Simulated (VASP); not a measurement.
# BN in VASP: a series of runs

Runs on BN. Level: PBE+D3(BJ). Tasks: single point.

All numbers are computed with VASP 6.6.1; they aren't measurements. Logs are shortened: lines on timing, memory, paths and dates and some standing lists are left out, and cuts for length are marked.

## (1) The cell of the first run

The cell holds a slab with vacuum, 2 atoms: a = 2.320 Å, b = 2.320 Å, c = 28.000 Å, α = 90.00°, β = 90.00°, γ = 120.00°.

## (2) Single point, PBE+D3(BJ)

Contents of INCAR:

```
SYSTEM = BN
PREC = Accurate
ENCUT = 520
EDIFF = 1E-6
ISMEAR = 0
SIGMA = 0.02
LREAL = .False.
LASPH = .True.
NELM = 120
ALGO = Normal
ISIF = 2
LWAVE = .False.
LCHARG = .True.
LDIPOL = .True.
IDIPOL = 3
DIPOL = 0.5 0.5 0.500
GGA = PE
IVDW = 12
LELF = .True.
LVHAR = .True.
LVACPOTAV = .True.
NBANDS = 11
GGA_COMPAT = .False.
NELMDL = -8
```

Contents of KPOINTS:

```
regular mesh
0
Gamma
  12 12 1
  0 0 0
```

Contents of POSCAR:

```
BN
1.0
    2.3200000000      0.0000000000      0.0000000000
   -1.1600000000      2.0091789368      0.0000000000
    0.0000000000      0.0000000000     28.0000000000
B N
1 1
Direct
    0.3333333333      0.6666666667      0.5178571429
    0.6666666667      0.3333333333      0.4821428571
```

Potentials or basis: VASP PAW PBE potentials, release 64 (B, N).

Command:

```console
cat potpaw_PBE.64/B/POTCAR potpaw_PBE.64/N/POTCAR > POTCAR
mpirun -np 1 vasp_std > vasp.out
```

OUTCAR:

```text
SYSTEM = BN
   PREC = Accurate
   ENCUT = 520
   EDIFF = 1E-6
   ISMEAR = 0
   LREAL = .False.
   LASPH = .True.
   NELM = 120
   ISIF = 2
   GGA = PE
   IVDW = 12
   NELMDL = -8
 IVDW          = 12

 ion  position               nearest neighbor table
   1  0.333  0.667  0.518-   2 1.67   2 1.67   2 1.67
   2  0.667  0.333  0.482-   1 1.67   1 1.67   1 1.67

  LATTYP: Found a hexagonal cell.
 ALAT       =     2.3200000000
 C/A-ratio  =    12.0689655172

  Lattice vectors:

 A1 = (   2.3200000000,   0.0000000000,   0.0000000000)
 A2 = (  -1.1600000000,   2.0091789368,   0.0000000000)
 A3 = (   0.0000000000,   0.0000000000,  28.0000000000)

Analysis of symmetry for initial positions (statically):
=====================================================================
 Subroutine PRICEL returns:
 Original cell was already a primitive cell.

 Routine SETGRP: Setting up the symmetry group for a
 hexagonal supercell.

 Subroutine GETGRP returns: Found  6 space group operations
 (whereof  6 operations were pure point group operations)
 out of a pool of 24 trial point group operations.

The static configuration has the point symmetry C_3v.

Analysis of symmetry for dynamics (positions and initial velocities):
=====================================================================
 Subroutine PRICEL returns:
 Original cell was already a primitive cell.

 Routine SETGRP: Setting up the symmetry group for a
 hexagonal supercell.

 Subroutine GETGRP returns: Found  6 space group operations
 (whereof  6 operations were pure point group operations)
 out of a pool of 24 trial point group operations.

The dynamic configuration has the point symmetry C_3v.

 Subroutine INISYM returns: Found  6 space group operations
 (whereof  6 operations are pure point group operations),
 and found     1 'primitive' translations

----------------------------------------------------------------------------------------

                                     Primitive cell

  volume of cell :     130.5163

  direct lattice vectors                    reciprocal lattice vectors
     2.320000000  0.000000000  0.000000000     0.431034483  0.248857875  0.000000000
    -1.160000000  2.009178937  0.000000000     0.000000000  0.497715749  0.000000000
     0.000000000  0.000000000 28.000000000     0.000000000  0.000000000  0.035714286

  length of vectors
     2.320000000  2.320000000 28.000000000     0.497715749  0.497715749  0.035714286

  position of ions in fractional coordinates (direct lattice)
     0.333333333  0.666666667  0.517857143
     0.666666667  0.333333333  0.482142857

  ion indices of the primitive-cell ions
   primitive index   ion index
                 1           1
                 2           2

----------------------------------------------------------------------------------------

 KPOINTS: regular mesh

Automatic generation of k-mesh.
 Grid dimensions read from file:
 generate k-points for:   12   12    1

 Generating k-lattice:

  Cartesian coordinates                     Fractional coordinates (reciprocal lattice)
     0.035919540  0.020738156  0.000000000     0.083333333  0.000000000  0.000000000
     0.000000000  0.041476312  0.000000000     0.000000000  0.083333333  0.000000000
     0.000000000  0.000000000  0.035714286     0.000000000  0.000000000  1.000000000

  Length of vectors
     0.041476312  0.041476312  0.035714286

  Shift w.r.t. Gamma in fractional coordinates (k-lattice)
     0.000000000  0.000000000  0.000000000

 Subroutine IBZKPT returns following result:
 ===========================================

 Found     19 irreducible k-points:

 Following reciprocal coordinates:
            Coordinates               Weight
  0.000000  0.000000  0.000000      1.000000
  0.083333  0.000000  0.000000      6.000000
  0.166667  0.000000  0.000000      6.000000
  0.250000  0.000000  0.000000      6.000000
  0.333333  0.000000  0.000000      6.000000
  0.416667  0.000000  0.000000      6.000000
[... 11 lines left out ...]
  0.333333  0.250000  0.000000     12.000000
  0.333333  0.333333  0.000000      2.000000
   k-points           NKPTS =     19   k-points in BZ     NKDIM =     19   number of bands    NBANDS=     11
   number of dos      NEDOS =    301   number of ions     NIONS =      2
   total plane-waves  NPLWV =  68040
   dimension x,y,z NGX =    18 NGY =   18 NGZ =  210
   dimension x,y,z NGXF=    36 NGYF=   36 NGZF=  420
   ions per type =               1   1
   NGX,Y,Z   is equivalent  to a cutoff of  12.90, 12.90, 12.47 a.u.
   NGXF,Y,Z  is equivalent  to a cutoff of  25.80, 25.80, 24.94 a.u.
 SYSTEM =  BN
   PREC   = accura    normal or accurate (medium, high low for compatibility)
   ISTART =      0    job   : 0-new  1-cont  2-samecut
   ICHARG =      2    charge: 1-file 2-atom 10-const
   ISPIN  =      1    spin polarized calculation?
   LNONCOLLINEAR =      F non collinear calculations
   LSORBIT =      F    spin-orbit coupling
   LASPH  =      T    aspherical Exc in radial PAW
   ENCUT  =  520.0 eV  38.22 Ry    6.18 a.u.   4.31  4.31 52.06*2*pi/ulx,y,z
   NELM   =    120;   NELMIN=  2; NELMDL= -8     # of ELM steps
   EDIFF  = 0.1E-05   stopping-criterion for ELM
   LREAL  =      F    real-space projection
   EDIFFG = 0.1E-04   stopping-criterion for IOM
   NSW    =      0    number of steps for IOM
   IBRION =     -1    ionic relax: 0-MD 1-quasi-New 2-CG
   NFREE  =      0    steps in history (QN), initial steepest desc. (CG)
   ISIF   =      2    stress and relaxation
   ISYM   =      2    0-nonsym 1-usesym 2-fastsym
   POTIM  = 0.5000    time-step for ionic-motion
   TEBEG  =    0.0;   TEEND  =   0.0 temperature during run
   PSTRESS=    0.0 pullay stress
   NELECT =       8.0000    total number of electrons
   NUPDOWN=      -1.0000    fix difference up-down
   EMIN   =  10.00;   EMAX   =-10.00  energy-range for DOS
   EFERMI =   0.00;   METHOD = LEGACY
   ISMEAR =     0;   SIGMA  =   0.02  broadening in eV -4-tet -1-fermi 0-gaus
   EFERMI_NEDOS =   21; number of points for ismear=-14 and -15
   IALGO  =     38    algorithm
   IMIX   =      4    mixing-type and parameters
     AMIX     =   0.40;   BMIX     =  1.00
     AMIX_MAG =   1.60;   BMIX_MAG =  1.00
  volume/ion in A,a.u.               =      65.26       440.38
  Fermi-wavevector in a.u.,A,eV,Ry     =   0.645481  1.219782  5.668804  0.416645
  Thomas-Fermi vector in A             =   1.713151
   LORBIT       =      0    0 simple, 1 ext, 2 COOP (PROOUT), +10 PAW based schemes
   GGA     = PE    functional components
   LHFCALC =     F    Hartree Fock is set to
   AEXX    =    0.0000 exact exchange contribution
   IVDW    =    12    specifies the selected vdW correction
   LEPSILON=     F    determine dielectric tensor
   LRPA    =     F    only Hartree local field effects (RPA)
 non-spin polarized calculation
 Gauss-broadening in eV      SIGMA  =   0.02
  energy-cutoff  :      520.00
  volume of cell :      130.52
 maximum number of plane-waves:      3603
 NGX is ok and might be reduce to    18
   NGX =  9   NGY =  9   NGZ =105

 dipolmoment           0.000000      0.000000      0.000001 electrons x Angstroem

 number of electron       8.0000000 magnetization

 dipolmoment           0.000000      0.000000     -0.059059 electrons x Angstroem

 Free energy of the ion-electron system (eV)
  ---------------------------------------------------
  ext. energy  EPLUGINS =         0.00000000
  ---------------------------------------------------
  free energy    TOTEN  =       -11.48799769 eV

  energy without entropy =      -11.48700535  energy(sigma->0) =      -11.48750152

 E-fermi :  -4.7576     XC(G=0):  -1.9132

 val. band max:       -4.7685947347   @ k =   0.0833   0.0833   0.0000
 cond. band min:      -4.7453146352   @ k =   0.2500   0.0833   0.0000
 fundamental gap:      0.0232800995
 Fermi energy:        -4.7575982013

 k-point     1 :       0.0000    0.0000    0.0000
  band No.  band energies     occupation
      1     -23.7701      2.00000
      2     -12.8620      2.00000
      3      -6.7392      2.00000
      4      -2.7415      0.00000
      5      -2.7415      0.00000
      6      -0.3522      0.00000
      7       0.5017      0.00000
      8       1.3291      0.00000
      9       2.1403      0.00000
     10       2.5353      0.00000
     11       2.8702      0.00000

 k-point     2 :       0.0833    0.0000    0.0000
  band No.  band energies     occupation
      1     -23.5825      2.00000
      2     -12.6690      2.00000
      3      -6.5665      2.00000
      4      -3.5200      0.00000
      5      -3.0021      0.00000
      6      -0.1020      0.00000
      7       0.7589      0.00000
      8       1.5839      0.00000
      9       2.3891      0.00000
     10       2.7856      0.00000
     11       3.1248      0.00000

 k-point     3 :       0.1667    0.0000    0.0000
  band No.  band energies     occupation
      1     -23.0258      2.00000
      2     -12.0993      2.00000
      3      -6.1001      2.00000
      4      -5.4352      2.00000
      5      -3.6448      0.00000
      6       0.6466      0.00000
      7       1.5303      0.00000
      8       2.3469      0.00000
      9       3.1111      0.00000
     10       3.5267      0.00000
     11       3.8732      0.00000
[... 197 lines left out ...]
 k-point    18 :       0.3333    0.2500    0.0000
  band No.  band energies     occupation
      1     -18.3981      2.00000
      2     -12.3000      2.00000
      3      -9.9703      2.00000
      4      -7.3369      2.00000
      5      -3.2318      0.00000
      6      -0.3070      0.00000
      7       3.0067      0.00000
      8       7.4605      0.00000
      9       8.8390      0.00000
     10      10.0036      0.00000
     11      10.6586      0.00000

 k-point    19 :       0.3333    0.3333    0.0000
  band No.  band energies     occupation
      1     -18.0419      2.00000
      2     -11.6738      2.00000
      3     -11.3544      2.00000
      4      -7.0443      2.00000
      5      -2.7603      0.00000
      6      -1.0189      0.00000
      7       2.9011      0.00000
      8       7.6973      0.00000
      9      10.2794      0.00000
     10      11.3075      0.00000
     11      11.8580      0.00000

------------------------ aborting loop because EDIFF is reached ----------------------------------------

 Edisp (eV)   -0.17152

 E8    (eV) :    -0.0548

  FORCE on cell =-STRESS in cart. coord.  units (eV):
  Direction    XX          YY          ZZ          XY          YZ          ZX
  --------------------------------------------------------------------------------------
  -------------------------------------------------------------------------------------
  Total       0.99905     0.99905    -5.99802    -0.00000     0.00000     0.00000
  in kB      12.26402    12.26402   -73.62984    -0.00000     0.00000     0.00000
  external pressure =      -16.37 kB  Pullay stress =        0.00 kB

 VOLUME and BASIS-vectors are now :
 -----------------------------------------------------------------------------
  energy-cutoff  :      520.00
  volume of cell :      130.52
      direct lattice vectors                 reciprocal lattice vectors
     2.320000000  0.000000000  0.000000000     0.431034483  0.248857875  0.000000000
    -1.160000000  2.009178937  0.000000000     0.000000000  0.497715749  0.000000000
     0.000000000  0.000000000 28.000000000     0.000000000  0.000000000  0.035714286

 POSITION                                       TOTAL-FORCE (eV/Angst)
 -----------------------------------------------------------------------------------
     -0.00000      1.33945     14.50000         0.000000     -0.000000     -5.980313
      1.16000      0.66973     13.50000        -0.000000      0.000000      5.980313
 -----------------------------------------------------------------------------------
    total drift:                                0.000000      0.000000      0.000058

  FREE ENERGIE OF THE ION-ELECTRON SYSTEM (eV)
  ---------------------------------------------------
  free  energy   TOTEN  =       -11.6595208779 eV

  energy  without entropy=      -11.6585285403  energy(sigma->0) =      -11.65902471

 vacuum level on the upper side and lower side of the slab         0.213         2.506
```

It took 45 s on 1 thread of AMD EPYC 7R13 (Zen 3), shared host; peak memory 0.21 GiB.

What came out:

| Item | Value |
| --- | --- |
| Free energy | -11.6595 eV |
| Largest force | 5.980 eV/Å |
| Band gap on the k mesh | zero (bands 4 and 5 overlap by 2.09 eV) |
| Dispersion energy per atom | -0.086 eV |

Forces in eV/Å, atoms in the order of the input:
```
B    0.000  0.000 -5.980
N    0.000  0.000  5.980
```

Levels at points of the mesh, in eV from the Fermi level:
```
           k point  band 2  band 3  band 4  band 5  band 6  band 7
(0.00, 0.00, 0.00)   -8.10   -1.98    2.02    2.02    4.41    5.26
(0.50, 0.00, 0.00)   -8.93   -3.12   -0.89    0.34    4.64   10.26
```

## (3) Single point, PBE+D3(BJ)

This run uses another cell than the first one.

Contents of INCAR:

```
  PREC = Accurate
  ENCUT = 520
  EDIFF = 1E-6
  ISMEAR = 0
  SIGMA = 0.02
  LREAL = False
  LASPH = True
  NELM = 120
  ALGO = Normal
  ISIF = 2
  LWAVE = False
  LCHARG = False
  LDIPOL = True
  IDIPOL = 3
  DIPOL = 0.5 0.5 0.500
  GGA = PE
  IVDW = 12
  NBANDS = 11
  GGA_COMPAT = False
  NELMDL = -8
```

Contents of KPOINTS:

```
Automatic mesh
0
Gamma
  12 12 1
```

Contents of POSCAR:

```
BN
1.0
    2.3680000000      0.0000000000      0.0000000000
   -1.1840000000      2.0507481562      0.0000000000
    0.0000000000      0.0000000000     28.0000000000
B N
1 1
Direct
    0.3333333333      0.6666666667      0.5051071429
    0.6666666667      0.3333333333      0.4948928571
```

Potentials or basis: VASP PAW PBE potentials, release 64 (B, N).

Command:

```console
cat potpaw_PBE.64/B/POTCAR potpaw_PBE.64/N/POTCAR > POTCAR
mpirun -np 1 vasp_std > vasp.out
```

OUTCAR:

```text
PREC = Accurate
   ENCUT = 520
   EDIFF = 1E-6
   ISMEAR = 0
   LREAL = False
   LASPH = True
   NELM = 120
   ISIF = 2
   GGA = PE
   IVDW = 12
   NELMDL = -8
 IVDW          = 12

 ion  position               nearest neighbor table
   1  0.333  0.667  0.505-   2 1.40   2 1.40   2 1.40
   2  0.667  0.333  0.495-   1 1.40   1 1.40   1 1.40

  LATTYP: Found a hexagonal cell.
 ALAT       =     2.3680000000
 C/A-ratio  =    11.8243243243

  Lattice vectors:

 A1 = (   2.3680000000,   0.0000000000,   0.0000000000)
 A2 = (  -1.1840000000,   2.0507481562,   0.0000000000)
[... 455 lines left out ...]

  FORCE on cell =-STRESS in cart. coord.  units (eV):
  Direction    XX          YY          ZZ          XY          YZ          ZX
  --------------------------------------------------------------------------------------
  -------------------------------------------------------------------------------------
  Total       7.19528     7.19528    -1.10071     0.00000     0.00000     0.00000
  in kB      84.78249    84.78249   -12.96977     0.00000     0.00000     0.00000
  external pressure =       52.20 kB  Pullay stress =        0.00 kB

 VOLUME and BASIS-vectors are now :
 -----------------------------------------------------------------------------
  energy-cutoff  :      520.00
  volume of cell :      135.97
      direct lattice vectors                 reciprocal lattice vectors
     2.368000000  0.000000000  0.000000000     0.422297297  0.243813458  0.000000000
    -1.184000000  2.050748156  0.000000000     0.000000000  0.487626917  0.000000000
     0.000000000  0.000000000 28.000000000     0.000000000  0.000000000  0.035714286

 POSITION                                       TOTAL-FORCE (eV/Angst)
 -----------------------------------------------------------------------------------
     -0.00000      1.36717     14.14300        -0.000000      0.000000     -3.780872
      1.18400      0.68358     13.85700         0.000000     -0.000000      3.780872
 -----------------------------------------------------------------------------------
    total drift:                               -0.000000      0.000000      0.000048

  FREE ENERGIE OF THE ION-ELECTRON SYSTEM (eV)
  ---------------------------------------------------
  free  energy   TOTEN  =       -16.7776974104 eV

  energy  without entropy=      -16.7776974104  energy(sigma->0) =      -16.77769741

 vacuum level on the upper side and lower side of the slab        -0.104         2.143
```

stdout:

```text
POSCAR found type information on POSCAR B N
 POSCAR found :  2 types and       2 ions
 scaLAPACK will be used
 LDA part: xc-table for (Slater+PW92), standard interpolation
 POSCAR, INCAR and KPOINTS ok, starting setup
 FFT: planning ... GRIDC
 FFT: planning ... GRID_SOFT
 FFT: planning ... GRID
 WAVECAR not read
 entering main loop
```

It took 41 s on 1 thread of AMD EPYC 7R13 (Zen 3), shared host; peak memory 0.22 GiB.

Results:

| Item | Value |
| --- | --- |
| Free energy | -16.7777 eV |
| Largest force | 3.781 eV/Å |
| Band gap on the k mesh | 3.31 eV (least direct gap 3.70 eV) |
| Dispersion energy per atom | -0.085 eV |

Forces on the atoms (eV/Å):
```
B    0.000  0.000 -3.781
N    0.000  0.000  3.781
```

(Part 1 of 2 ends here.)
